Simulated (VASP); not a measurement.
# BaZrO3 (Pm-3m) in VASP: settings compared, part 2 of 2

VASP 6.6.1. Earlier steps stand in the parts before.

**3. Single point, r2SCANh**

This run uses another cell than the first one, of 14.87 Å³/atom.

File POSCAR:

```
BaZrO3
1.0
    4.2053520359      0.0000000000      0.0000000000
    0.0000000000      4.2053520359      0.0000000000
    0.0000000000      0.0000000000      4.2053520359
Ba Zr O
1 1 3
Direct
    0.0000000000      0.0000000000      0.0000000000
    0.5000000000      0.5000000000      0.5000000000
    0.0000000000      0.5000000000      0.5000000000
    0.5000000000      0.0000000000      0.5000000000
    0.5000000000      0.5000000000      0.0000000000
```

File INCAR.step1:

```
SYSTEM = BaZrO3
ALGO = Normal ; EDIFF = 1E-5
ENCUT = 520 ; GGA = PE
ISIF = 2 ; ISMEAR = 0
LASPH = .True. ; LCHARG = .False.
LREAL = .False. ; LWAVE = .True.
NBANDS = 28 ; NELM = 60
PREC = Accurate ; SIGMA = 0.01
```

File INCAR.step2:

```
SYSTEM = BaZrO3
AEXX = 0.1 ; ALGO = Normal
EDIFF = 1E-7 ; ENCUT = 520
ISIF = 2 ; ISMEAR = 0
ISTART = 1 ; LASPH = .True.
LCHARG = .False. ; LHFCALC = .True.
LMIXTAU = .True. ; LREAL = .False.
LWAVE = .False. ; METAGGA = R2SCAN
NBANDS = 28 ; NELM = 60
PREC = Accurate ; PRECFOCK = Fast
SIGMA = 0.01
```

File KPOINTS:

```
k-points
0
Gamma
  4 4 4
  0 0 0
```

Potentials or basis: VASP PAW PBE potentials, release 64 (Ba_sv, Zr_sv, O).

Command:

```sh
$ cat potpaw_PBE.64/Ba_sv/POTCAR potpaw_PBE.64/Zr_sv/POTCAR potpaw_PBE.64/O/POTCAR > POTCAR
$ cp INCAR.step1 INCAR
$ mpirun -np 1 vasp_std > vasp.out
$ cp INCAR.step2 INCAR
$ mpirun -np 1 vasp_std > vasp.out
```

OUTCAR:

```text
SYSTEM = BaZrO3
   AEXX = 0.1
   EDIFF = 1E-7
   ENCUT = 520
   ISIF = 2
   ISMEAR = 0
   ISTART = 1
   LASPH = .True.
   LHFCALC = .True.
   LREAL = .False.
   METAGGA = R2SCAN
   NELM = 60
   PREC = Accurate
   PRECFOCK = Fast

 ion  position               nearest neighbor table
   1  0.000  0.000  0.000-   3 2.97   4 2.97   5 2.97   3 2.97   4 2.97   3 2.97   5 2.97   3 2.97
                             4 2.97   5 2.97   4 2.97   5 2.97   2 3.64   2 3.64   2 3.64   2 3.64
   2  0.500  0.500  0.500-   3 2.10   4 2.10   5 2.10   5 2.10   4 2.10   3 2.10   1 3.64   1 3.64
                             1 3.64   1 3.64   1 3.64   1 3.64   1 3.64   1 3.64
   3  0.000  0.500  0.500-   2 2.10   2 2.10   1 2.97   1 2.97   1 2.97   1 2.97
   4  0.500  0.000  0.500-   2 2.10   2 2.10   1 2.97   1 2.97   1 2.97   1 2.97
   5  0.500  0.500  0.000-   2 2.10   2 2.10   1 2.97   1 2.97   1 2.97   1 2.97

  LATTYP: Found a simple cubic cell.
 ALAT       =     4.2053520359

  Lattice vectors:

 A1 = (   4.2053520359,   0.0000000000,   0.0000000000)
 A2 = (   0.0000000000,   4.2053520359,   0.0000000000)
[... 175 lines left out ...]

 E-fermi :   2.9385     XC(G=0): -10.3362

 val. band max:        2.8858466918   @ k =   0.5000   0.5000   0.5000
 cond. band min:       7.3935028135   @ k =   0.0000   0.0000   0.0000
 fundamental gap:      4.5076561218
 Fermi energy:         2.9384569134

 k-point     1 :       0.0000    0.0000    0.0000
  band No.  band energies     occupation
      1     -46.6651      2.00000
      2     -23.6293      2.00000
      3     -23.6293      2.00000
      4     -23.6293      2.00000
      5     -23.5978      2.00000
      6     -14.9457      2.00000
[... 299 lines left out ...]
     27      13.5073      0.00000
     28      13.5073      0.00000

------------------------ aborting loop because EDIFF is reached ----------------------------------------

  FORCE on cell =-STRESS in cart. coord.  units (eV):
  Direction    XX          YY          ZZ          XY          YZ          ZX
  --------------------------------------------------------------------------------------
  -------------------------------------------------------------------------------------
  Total       -0.0378911     -0.0378911     -0.0378911      0.0000000      0.0000000     -0.0000000
  in kB       -0.8162830     -0.8162830     -0.8162830      0.0000000      0.0000000     -0.0000000
  external PRESSURE =      -0.8162830 kB  Pullay stress =       0.0000000 kB

 VOLUME and BASIS-vectors are now :
 -----------------------------------------------------------------------------
  energy-cutoff  :      520.00
  volume of cell :       74.37
      direct lattice vectors                 reciprocal lattice vectors
     4.205352036  0.000000000  0.000000000     0.237792221  0.000000000  0.000000000
     0.000000000  4.205352036  0.000000000     0.000000000  0.237792221  0.000000000
     0.000000000  0.000000000  4.205352036     0.000000000  0.000000000  0.237792221

 POSITION                                       TOTAL-FORCE (eV/Angst)
 -----------------------------------------------------------------------------------
      0.00000      0.00000      0.00000         0.000000      0.000000      0.000000
      2.10268      2.10268      2.10268         0.000000      0.000000      0.000000
      0.00000      2.10268      2.10268         0.000000      0.000000      0.000000
      2.10268      0.00000      2.10268         0.000000      0.000000      0.000000
      2.10268      2.10268      0.00000         0.000000      0.000000      0.000000
 -----------------------------------------------------------------------------------
    total drift:                                0.000000      0.000000      0.000000

  FREE ENERGIE OF THE ION-ELECTRON SYSTEM (eV)
  ---------------------------------------------------
  free  energy   TOTEN  =       -85.1951459176 eV

  energy  without entropy=      -85.1951459176  energy(sigma->0) =      -85.19514592
```

OSZICAR.step1:

```text
N       E                     dE             d eps       ncg     rms          rms(c)
DAV:   1     0.308155035485E+03    0.30816E+03   -0.21847E+04   560   0.140E+03
DAV:   2    -0.282921065086E+02   -0.33645E+03   -0.32672E+03   700   0.350E+02
DAV:   3    -0.487226543352E+02   -0.20431E+02   -0.20352E+02   876   0.814E+01
DAV:   4    -0.492972937947E+02   -0.57464E+00   -0.57395E+00   772   0.108E+01
DAV:   5    -0.493061002639E+02   -0.88065E-02   -0.88057E-02   812   0.107E+00    0.283E+01
DAV:   6    -0.417934390188E+02    0.75127E+01   -0.39468E+01   668   0.381E+01    0.125E+01
DAV:   7    -0.417118330955E+02    0.81606E-01   -0.28109E+00   796   0.901E+00    0.756E+00
DAV:   8    -0.416988813818E+02    0.12952E-01   -0.34544E-01   636   0.414E+00    0.689E-01
DAV:   9    -0.416953054412E+02    0.35759E-02   -0.61101E-02   760   0.132E+00    0.497E-01
DAV:  10    -0.416969509303E+02   -0.16455E-02   -0.15892E-02   748   0.101E+00    0.241E-01
DAV:  11    -0.416965468158E+02    0.40411E-03   -0.19994E-03   684   0.351E-01    0.396E-02
DAV:  12    -0.416966095551E+02   -0.62739E-04   -0.18719E-04   656   0.918E-02    0.451E-02
DAV:  13    -0.416966043007E+02    0.52544E-05   -0.32084E-05   648   0.389E-02
   1 F= -.41696604E+02 E0= -.41696604E+02  d E =-.271878-168
```

Run time: 35 min. Hardware: 1 thread of Oxide Virtual Turin-like, shared host; peak memory 0.19 GiB.

Results:

* Free energy: -85.1951 eV
* Pressure: -0.1 GPa
* Band gap on the k mesh: 4.51 eV (least direct gap 4.78 eV)

Levels at points of the mesh, in eV from the valence-band top:
| k point | band 17 | band 18 | band 19 | band 20 | band 21 | band 22 | band 23 | band 24 |
| --- | --- | --- | --- | --- | --- | --- | --- | --- |
| (0.00, 0.00, 0.00) | -1.03 | -0.28 | -0.28 | -0.28 | 4.51 | 4.51 | 4.51 | 5.98 |
| (0.50, 0.00, 0.00) | -1.76 | -1.70 | -0.54 | -0.54 | 4.96 | 7.08 | 7.08 | 7.80 |
| (0.50, 0.50, 0.00) | -0.97 | -0.97 | -0.91 | -0.08 | 7.05 | 7.05 | 7.86 | 7.95 |
| (0.50, 0.50, 0.50) | -2.61 | 0.00 | 0.00 | 0.00 | 7.42 | 7.42 | 7.42 | 8.44 |

Caveat: the PAW data sets were made with another functional, which shifts forces and pressure a little; spin-orbit coupling is left out, which moves the levels of the heavy elements. A k mesh can miss the band edges.
